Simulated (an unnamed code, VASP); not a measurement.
## One calculation of VN2, two programs

```
V N
1.0
    -2.18358    2.18358    2.57805
     2.18358   -2.18358    2.57805
     2.18358    2.18358   -2.57805
V N
2 4
Direct
  0.25000 0.25000 0.00000
  0.75000 0.75000 0.00000
  0.11426 0.61426 0.72852
  0.61426 0.88574 0.50000
  0.88574 0.38574 0.27148
  0.38574 0.11426 0.50000
```

Change from the starting cell: strain +0.025 along x and y, +0.050 along z, atoms carried along.

Alike in both runs: task single point; functional PBEsol; k mesh 16 × 16 × 16; occupations gaussian, width 0.15 eV; no spin polarisation.

```csv
,VASP,unnamed code
version,VASP 6.6.1,unnamed code
potentials or method,"VASP PAW PBE potentials, release 64 (V_sv, N)","scalar-relativistic, plane waves, PAW"
plane-wave cutoff (eV),520,420
valence electrons in the cell,46,46
```

VASP gave:

```
gap on the k mesh at the Fermi level (eV)                     : none
pressure (GPa)                                                : -27.1
traceless stress, the component that is largest in VASP (GPa) : -3.23
rms of the force components (eV/Å)                            : 0.267
```

Estimate the unnamed code's values.

gap on the k mesh at the Fermi level (eV): none; pressure (GPa): -27.8; traceless stress, the component that is largest in VASP (GPa): -2.99; rms of the force components (eV/Å): 0.307.

VASP's potentials were made for PBE, not for PBEsol. Atom by atom the forces differ by 0.039 eV/Å (rms over components). A gap of «none» marks a metal or a gap that the smearing closes.

Cost of the runs:

|  | VASP | unnamed code |
| --- | --- | --- |
| wall time | not given | 12 s |
| run on | 1 core | 2 threads |
| processor | AMD EPYC 7R13 | Arm Neoverse V2 |
| launch command | `mpirun -np 1 vasp_std > vasp.out` | `dft run input.yaml --threads 2 --pin off --max-ram 5120MiB --backend cpu --events-out ev --progress --plain --runs-dir out` |

Each time is that of a single run on a host shared with other jobs, which can slow it. A time includes anything else that the run computed. The unnamed code was a development build.
